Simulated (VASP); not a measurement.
# C (Fd-3m) in VASP: relaxation of cell and atoms with PBE+D3(BJ)

Aim: the relaxation of cell and atoms of C with PBE+D3(BJ).

All numbers are computed with VASP 6.6.1; they aren't measurements. Logs are shortened: lines on timing, memory, paths and dates and some standing lists are left out, and cuts for length are marked.

### Step 1. The cell of the first run

Symmetry: Fd-3m, No. 227, cubic system. Conventional cell: a = 3.571 Å, b = 3.571 Å, c = 3.571 Å, α = 90.00°, β = 90.00°, γ = 90.00°. Within 2.1 Å of C (site symmetry -43m) lie 4 C at 1.55 Å.

### Step 2. Relaxation of cell and atoms, PBE+D3(BJ)

INCAR

```
ALGO = Normal ; EDIFF = 1E-7
EDIFFG = -0.005 ; ENCUT = 600
GGA = PE ; GGA_COMPAT = F
IBRION = 2 ; ISIF = 3
ISMEAR = 0 ; IVDW = 12
LASPH = T ; LCHARG = F
LREAL = F ; LWAVE = F
NELM = 120 ; NELMIN = 4
NSW = 70 ; PREC = Accurate
SIGMA = 0.02
```

KPOINTS

```
k-points
0
Gamma
  12 12 12
```

POSCAR

```
C
1.0
    0.0000000000      1.7857368678      1.7857368678
    1.7857368678      0.0000000000      1.7857368678
    1.7857368678      1.7857368678      0.0000000000
C
2
Direct
    0.0000000000      0.0000000000      0.0000000000
    0.2500000000      0.2500000000      0.2500000000
```

Potentials or basis: VASP PAW PBE potentials, release 64 (C).

Started as:

```
$ cat potpaw_PBE.64/C/POTCAR > POTCAR
$ mpirun -np 1 vasp_std > vasp.out
```

OUTCAR:

```text
EDIFF = 1E-7
   EDIFFG = -0.005
   ENCUT = 600
   GGA = PE
   IBRION = 2
   ISIF = 3
   ISMEAR = 0
   IVDW = 12
   LASPH = T
   LREAL = F
   NELM = 120
   NELMIN = 4
   NSW = 70
   PREC = Accurate
 IVDW          = 12

 ion  position               nearest neighbor table
   1  0.000  0.000  0.000-   2 1.55   2 1.55   2 1.55   2 1.55
   2  0.250  0.250  0.250-   1 1.55   1 1.55   1 1.55   1 1.55

  LATTYP: Found a face centered cubic cell.
 ALAT       =     3.5714737356

  Lattice vectors:

 A1 = (   0.0000000000,   1.7857368678,   1.7857368678)
 A2 = (   1.7857368678,   0.0000000000,   1.7857368678)
 A3 = (   1.7857368678,   1.7857368678,   0.0000000000)

Analysis of symmetry for initial positions (statically):
=====================================================================
 Subroutine PRICEL returns:
 Original cell was already a primitive cell.

 Routine SETGRP: Setting up the symmetry group for a
 face centered cubic supercell.

 Subroutine GETGRP returns: Found 48 space group operations
 (whereof 24 operations were pure point group operations)
 out of a pool of 48 trial point group operations.

The static configuration has the point symmetry T_d .
 The point group associated with its full space group is O_h .

Analysis of symmetry for dynamics (positions and initial velocities):
=====================================================================
 Subroutine PRICEL returns:
 Original cell was already a primitive cell.

 Routine SETGRP: Setting up the symmetry group for a
 face centered cubic supercell.

 Subroutine GETGRP returns: Found 48 space group operations
 (whereof 24 operations were pure point group operations)
 out of a pool of 48 trial point group operations.

The dynamic configuration has the point symmetry T_d .
 The point group associated with its full space group is O_h .

 Subroutine INISYM returns: Found 48 space group operations
 (whereof 24 operations are pure point group operations),
 and found     1 'primitive' translations

----------------------------------------------------------------------------------------

                                     Primitive cell

  volume of cell :      11.3889

  direct lattice vectors                    reciprocal lattice vectors
     0.000000000  1.785736868  1.785736868    -0.279996459  0.279996459  0.279996459
     1.785736868  0.000000000  1.785736868     0.279996459 -0.279996459  0.279996459
     1.785736868  1.785736868  0.000000000     0.279996459  0.279996459 -0.279996459

  length of vectors
     2.525413297  2.525413297  2.525413297     0.484968093  0.484968093  0.484968093

  position of ions in fractional coordinates (direct lattice)
     0.000000000  0.000000000  0.000000000
     0.250000000  0.250000000  0.250000000

  ion indices of the primitive-cell ions
   primitive index   ion index
                 1           1
                 2           2

----------------------------------------------------------------------------------------

 KPOINTS: k-points

Automatic generation of k-mesh.
 Grid dimensions read from file:
 generate k-points for:   12   12   12

 Generating k-lattice:

  Cartesian coordinates                     Fractional coordinates (reciprocal lattice)
    -0.023333038  0.023333038  0.023333038     0.083333333  0.000000000  0.000000000
     0.023333038 -0.023333038  0.023333038     0.000000000  0.083333333  0.000000000
     0.023333038  0.023333038 -0.023333038     0.000000000  0.000000000  0.083333333

  Length of vectors
     0.040414008  0.040414008  0.040414008

  Shift w.r.t. Gamma in fractional coordinates (k-lattice)
     0.000000000  0.000000000  0.000000000

 Subroutine IBZKPT returns following result:
 ===========================================

 Found     72 irreducible k-points:

 Following reciprocal coordinates:
            Coordinates               Weight
  0.000000  0.000000  0.000000      1.000000
  0.083333  0.000000  0.000000      8.000000
  0.166667  0.000000  0.000000      8.000000
  0.250000  0.000000  0.000000      8.000000
  0.333333  0.000000  0.000000      8.000000
  0.416667  0.000000  0.000000      8.000000
[... 16 lines left out ...]
  0.500000  0.166667  0.000000     24.000000
 -0.416667  0.166667  0.000000     24.000000
 [... further k-points ...]
   k-points           NKPTS =     72   k-points in BZ     NKDIM =     72   number of bands    NBANDS=      8
   number of dos      NEDOS =    301   number of ions     NIONS =      2
   total plane-waves  NPLWV =   8000
   dimension x,y,z NGX =    20 NGY =   20 NGZ =   20
   dimension x,y,z NGXF=    40 NGYF=   40 NGZF=   40
   ions per type =               2
   NGX,Y,Z   is equivalent  to a cutoff of  13.17, 13.17, 13.17 a.u.
   NGXF,Y,Z  is equivalent  to a cutoff of  26.33, 26.33, 26.33 a.u.
 SYSTEM =  unknown system
   PREC   = accura    normal or accurate (medium, high low for compatibility)
   ISTART =      0    job   : 0-new  1-cont  2-samecut
   ICHARG =      2    charge: 1-file 2-atom 10-const
   ISPIN  =      1    spin polarized calculation?
   LNONCOLLINEAR =      F non collinear calculations
   LSORBIT =      F    spin-orbit coupling
   LASPH  =      T    aspherical Exc in radial PAW
   ENCUT  =  600.0 eV  44.10 Ry    6.64 a.u.   5.04  5.04  5.04*2*pi/ulx,y,z
   NELM   =    120;   NELMIN=  4; NELMDL= -5     # of ELM steps
   EDIFF  = 0.1E-06   stopping-criterion for ELM
   LREAL  =      F    real-space projection
   EDIFFG = -.5E-02   stopping-criterion for IOM
   NSW    =     70    number of steps for IOM
   IBRION =      2    ionic relax: 0-MD 1-quasi-New 2-CG
   NFREE  =      1    steps in history (QN), initial steepest desc. (CG)
   ISIF   =      3    stress and relaxation
   ISYM   =      2    0-nonsym 1-usesym 2-fastsym
   POTIM  = 0.5000    time-step for ionic-motion
   TEBEG  =    0.0;   TEEND  =   0.0 temperature during run
   PSTRESS=    0.0 pullay stress
   NELECT =       8.0000    total number of electrons
   NUPDOWN=      -1.0000    fix difference up-down
   EMIN   =  10.00;   EMAX   =-10.00  energy-range for DOS
   EFERMI =   0.00;   METHOD = LEGACY
   ISMEAR =     0;   SIGMA  =   0.02  broadening in eV -4-tet -1-fermi 0-gaus
   EFERMI_NEDOS =   21; number of points for ismear=-14 and -15
   IALGO  =     38    algorithm
   IMIX   =      4    mixing-type and parameters
     AMIX     =   0.40;   BMIX     =  1.00
     AMIX_MAG =   1.60;   BMIX_MAG =  1.00
  volume/ion in A,a.u.               =       5.69        38.43
  Fermi-wavevector in a.u.,A,eV,Ry     =   1.455272  2.750064 28.814625  2.117815
  Thomas-Fermi vector in A             =   2.572325
   LORBIT       =      0    0 simple, 1 ext, 2 COOP (PROOUT), +10 PAW based schemes
   GGA     = PE    functional components
   LHFCALC =     F    Hartree Fock is set to
   AEXX    =    0.0000 exact exchange contribution
   IVDW    =    12    specifies the selected vdW correction
   LEPSILON=     F    determine dielectric tensor
   LRPA    =     F    only Hartree local field effects (RPA)
 conjugate gradient relaxation of ions
 non-spin polarized calculation
 Gauss-broadening in eV      SIGMA  =   0.02
  energy-cutoff  :      600.00
  volume of cell :       11.39
 maximum number of plane-waves:       392
   NGX =  9   NGY =  9   NGZ =  9

--------------------------------------- Ionic step        1  -------------------------------------------

 number of electron       7.9999999 magnetization

 Free energy of the ion-electron system (eV)
  ---------------------------------------------------
  ext. energy  EPLUGINS =         0.00000000
  ---------------------------------------------------
  free energy    TOTEN  =       -18.19049234 eV

  energy without entropy =      -18.19049234  energy(sigma->0) =      -18.19049234

------------------------ aborting loop because EDIFF is reached ----------------------------------------

 Edisp (eV)   -0.38109

 E8    (eV) :    -0.1097

  FORCE on cell =-STRESS in cart. coord.  units (eV):
  Direction    XX          YY          ZZ          XY          YZ          ZX
  --------------------------------------------------------------------------------------
  -------------------------------------------------------------------------------------
  Total      -0.37691    -0.37691    -0.37691     0.00000     0.00000    -0.00000
  in kB     -53.02260   -53.02260   -53.02260     0.00000     0.00000    -0.00000
  external pressure =      -53.02 kB  Pullay stress =        0.00 kB
[... 21 lines left out ...]
  energy  without entropy=      -18.5715798502  energy(sigma->0) =      -18.57157985

--------------------------------------- Ionic step        2  -------------------------------------------

 number of electron       7.9999999 magnetization

 E-fermi :  10.1876     XC(G=0): -13.3686

 val. band max:       10.0701320017   @ k =   0.0000   0.0000   0.0000
 cond. band min:      14.2772825511   @ k =   0.3333   0.3333   0.0000
 fundamental gap:      4.2071505494
 Fermi energy:        10.1876387845

 k-point     1 :       0.0000    0.0000    0.0000
  band No.  band energies     occupation
      1     -11.7236      2.00000
      2      10.0701      2.00000
      3      10.0701      2.00000
      4      10.0701      2.00000
      5      15.7249      0.00000
      6      15.7249      0.00000
      7      15.7249      0.00000
      8      23.9423      0.00000
[... 290 lines left out ...]
  energy  without entropy=      -18.5703467294  energy(sigma->0) =      -18.57034673

--------------------------------------- Ionic step        3  -------------------------------------------

 number of electron       7.9999999 magnetization

 Free energy of the ion-electron system (eV)
  ---------------------------------------------------
  ext. energy  EPLUGINS =         0.00000000
  ---------------------------------------------------
  free energy    TOTEN  =       -18.18813581 eV

  energy without entropy =      -18.18813581  energy(sigma->0) =      -18.18813581

 E-fermi :   9.9296     XC(G=0): -13.2924

 val. band max:        9.8487311360   @ k =   0.0000   0.0000   0.0000
 cond. band min:      14.0211620359   @ k =   0.3333   0.3333   0.0000
 fundamental gap:      4.1724308999
 Fermi energy:         9.9295792188

 k-point     1 :       0.0000    0.0000    0.0000
  band No.  band energies     occupation
      1     -11.7394      2.00000
      2       9.8487      2.00000
      3       9.8487      2.00000
      4       9.8487      2.00000
      5      15.4618      0.00000
      6      15.4618      0.00000
      7      15.4618      0.00000
      8      23.3706      0.00000
[... 286 lines left out ...]
  FREE ENERGIE OF THE ION-ELECTRON SYSTEM (eV)
  ---------------------------------------------------
  free  energy   TOTEN  =       -18.5739100109 eV

  energy  without entropy=      -18.5739100109  energy(sigma->0) =      -18.57391001

 reached required accuracy - stopping structural energy minimisation
```

Wall time 12 s (1 thread of Intel Xeon (Emerald Rapids), shared host); peak memory 0.13 GiB.

Results:

```
Free energy                           : -18.5739 eV
Relaxed volume                        : 5.63 Å³/atom
Relaxed cell                          : a = 2.515 Å, b = 2.515 Å, c = 2.515 Å, α = 60.00°, β = 60.00°, γ = 60.00°
Space group after relaxing (to 0.1 Å) : Fd-3m (No. 227)
Energy gained by relaxing             : 1.2 meV/atom
Ionic steps                           : 3
Pressure after relaxing               : 0.0 GPa
Band gap on the k mesh                : 4.17 eV (least direct gap 5.61 eV)
Dispersion energy per atom            : -0.193 eV
```

Step by step:
```
step  energy change (eV)  largest force (eV/Å)  pressure (GPa)  volume (Å³)
   1              0.0000                0.0000           -5.30        11.39
   2              0.0012                0.0000            6.86        11.08
   3             -0.0023                0.0000           -0.01        11.25
```

Final structure:
```
C
1.0
     0.00000    1.77845    1.77845
     1.77845    0.00000    1.77845
     1.77845    1.77845    0.00000
C
2
Direct
  0.00000 0.00000 0.00000
  0.25000 0.25000 0.25000
```
